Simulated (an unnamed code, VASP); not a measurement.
AlGa3N4 in VASP and in the unnamed code

Contents of POSCAR:

```
AlGa3N4
1.0
    5.1389202027      0.0000000000      0.0000171871
    0.0000000000      3.1634143065      0.0000000000
   -0.0036943801      0.0000000000      5.4769945785
Al Ga N
1 3 4
Direct
    0.0005828856      0.5000000000      0.6672982355
    0.4991712867      0.5000000000      0.3350606990
    0.4992511921      0.0000000000      0.8314570702
    0.9843811870      0.0251467260      0.1661914336
    0.1194130437      0.5000000000      0.3406010341
    0.1173310430      0.0000000000      0.8259310374
    0.6202395493      0.0000000000      0.1661937142
    0.6317500118      0.5000000000      0.6672678245
```

The input INCAR.step1:

```
SYSTEM = AlGa3N4
PREC = Accurate ; ENCUT = 520
ISMEAR = 0 ; SIGMA = 0.05
LREAL = .FALSE. ; LASPH = .TRUE.
NELM = 80 ; NBANDS = 41
GGA = PE ; ALGO = Normal
EDIFF = 1E-4 ; LWAVE = .TRUE.
LCHARG = .FALSE.
```

Contents of INCAR.step2:

```
SYSTEM = AlGa3N4
PREC = Accurate ; ENCUT = 520
EDIFF = 1E-7 ; ISMEAR = 0
SIGMA = 0.05 ; LREAL = .FALSE.
LASPH = .TRUE. ; NELM = 80
ALGO = Normal ; ISIF = 2
LWAVE = .FALSE. ; LCHARG = .FALSE.
METAGGA = R2SCAN ; LMIXTAU = .TRUE.
NBANDS = 41 ; ISTART = 1
```

The input KPOINTS:

```
Automatic mesh
0
G
  6 8 4
  0 0 0
```

Input for the unnamed code:

```yaml
crystal:
  lattice:
    - [5.1389202027, 0.0, 1.71871e-05]
    - [0.0, 3.1634143065, 0.0]
    - [-0.0036943801, 0.0, 5.4769945785]
  atoms:
    - { symbol: Al, position: [0.0005828856, 0.5, 0.6672982355] }
    - { symbol: Ga, position: [0.4991712867, 0.5, 0.335060699] }
    - { symbol: Ga, position: [0.4992511921, 0.0, 0.8314570702] }
    - { symbol: Ga, position: [0.984381187, 0.025146726, 0.1661914336] }
    - { symbol: "N", position: [0.1194130437, 0.5, 0.3406010341] }
    - { symbol: "N", position: [0.117331043, 0.0, 0.8259310374] }
    - { symbol: "N", position: [0.6202395493, 0.0, 0.1661937142] }
    - { symbol: "N", position: [0.6317500118, 0.5, 0.6672678245] }
basis:
  ecutwfc: 500
kpoints:
  mp_grid: { grid: [6, 8, 4] }
hamiltonian:
  xc: r2scan
scf:
  occupations: { method: gaussian, width: 0.05 }
output:
  forces: true
  stress: true
  eigenvalues: true
```

Alike in both runs: task single point; functional r2SCAN; k mesh 6 × 8 × 4; occupations gaussian, width 0.05 eV; no spin polarisation.

```csv
,VASP,unnamed code
version,VASP 6.6.1,unnamed code
potentials or method,"VASP PAW PBE potentials, release 64 (Al, Ga_d, N)","scalar-relativistic, plane waves, PAW"
plane-wave cutoff (eV),520,500
valence electrons in the cell,62,62
```

```csv
,VASP,unnamed code,unnamed code less VASP
gap on the k mesh at the Fermi level (eV),2.84,2.84,0.000
least direct gap on the mesh (eV),2.84,2.84,0.000
pressure (GPa),1.2,0.4,-0.74
"traceless stress, the component that is largest in VASP (GPa)",1.70,1.62,-0.079
rms of the force components (eV/Å),0.458,0.451,-0.0074
```

VASP's potentials were made for PBE, not for r2SCAN. Atom by atom the forces differ by 0.030 eV/Å (rms over components).

Cost of the runs:

|  | VASP | unnamed code |
| --- | --- | --- |
| wall time | not given | 29 s |
| run on | 1 core | 2 threads |
| processor | Intel Xeon 8259CL | virtual AMD Turin (Zen 5) |
| launch command | `mpirun -np 1 vasp_std > vasp.out` | `dft run input.yaml --threads 2 --pin off --max-ram 5120MiB --backend cpu --events-out ev --progress --plain --runs-dir out` |

Each run was timed once on a shared host, so it is rough. A time includes anything else that the run computed. The unnamed code was a development build.
